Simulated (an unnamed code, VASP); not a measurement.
## Two plane-wave programs on Al

The input INCAR:

```
SYSTEM = Al
PREC = Accurate ; ENCUT = 520
EDIFF = 1E-6 ; ISMEAR = 0
SIGMA = 0.1 ; LREAL = .FALSE.
LASPH = .TRUE. ; NELM = 60
ALGO = Fast ; ISIF = 2
LWAVE = .FALSE. ; LCHARG = .FALSE.
GGA = PE ; NBANDS = 10
```

KPOINTS

```
Automatic mesh
0
G
  18 18 14
  0 0 0
```

File POSCAR:

```
Al
1.0
    2.0208104607      2.0208104607      0.0000000000
   -2.0208104607      2.0208104607      0.0000000000
    0.0000000000      0.0000000000      4.2234938628
Al
2
Direct
    0.0000000000      0.0000000000      0.0000000000
    0.5000000000      0.5000000000      0.5000000000
```

Input for the unnamed code:

```yaml
crystal:
  lattice:
    - [2.0208104607, 2.0208104607, 0.0]
    - [-2.0208104607, 2.0208104607, 0.0]
    - [0.0, 0.0, 4.2234938628]
  atoms:
    - { symbol: Al, position: [0.0, 0.0, 0.0] }
    - { symbol: Al, position: [0.5, 0.5, 0.5] }
basis:
  ecutwfc: 420
kpoints:
  mp_grid: { grid: [18, 18, 14] }
hamiltonian:
  xc: pbe
scf:
  occupations: { method: gaussian, width: 0.1 }
output:
  forces: true
  stress: true
  eigenvalues: true
  write_density: true
  write_potential: true
  elf: true
  volumetric_format: npy
```

Change from the starting cell: strain along c alone, the other axes held, atoms relaxed: +4.5 %.

Alike in both runs: task single point; functional PBE; k mesh 18 × 18 × 14; occupations gaussian, width 0.1 eV; no spin polarisation.

|  | VASP | unnamed code |
| --- | --- | --- |
| version | VASP 6.6.1 | unnamed code |
| potentials or method | VASP PAW PBE potentials, release 64 (Al) | scalar-relativistic, plane waves, PAW |
| plane-wave cutoff (eV) | 520 | 420 |
| valence electrons in the cell | 6 | 6 |

|  | VASP | unnamed code | unnamed code less VASP |
| --- | --- | --- | --- |
| gap on the k mesh at the Fermi level (eV) | none | none | - |
| pressure (GPa) | -3.0 | -3.0 | +0.03 |
| traceless stress, the component that is largest in VASP (GPa) | -1.03 | -1.04 | -0.005 |

A gap of «none» marks a metal or a gap that the smearing closes.

Run times:

|  | unnamed code | VASP |
| --- | --- | --- |
| wall time | 8.4 s | not given |
| run on | 1 thread | 1 core |
| processor | Arm Neoverse V1 | Intel Xeon 8259CL |
| launch command | `dft run input.yaml --threads 1 --pin off --max-ram 2560MiB --backend cpu --events-out ev --progress --plain --runs-dir out` | `mpirun -np 1 vasp_std > vasp.out` |

Each run was timed once on a host shared with other jobs, which can slow it. A run may also have computed things that aren't shown. The unnamed code was a development build. These times show the scale of the cost.
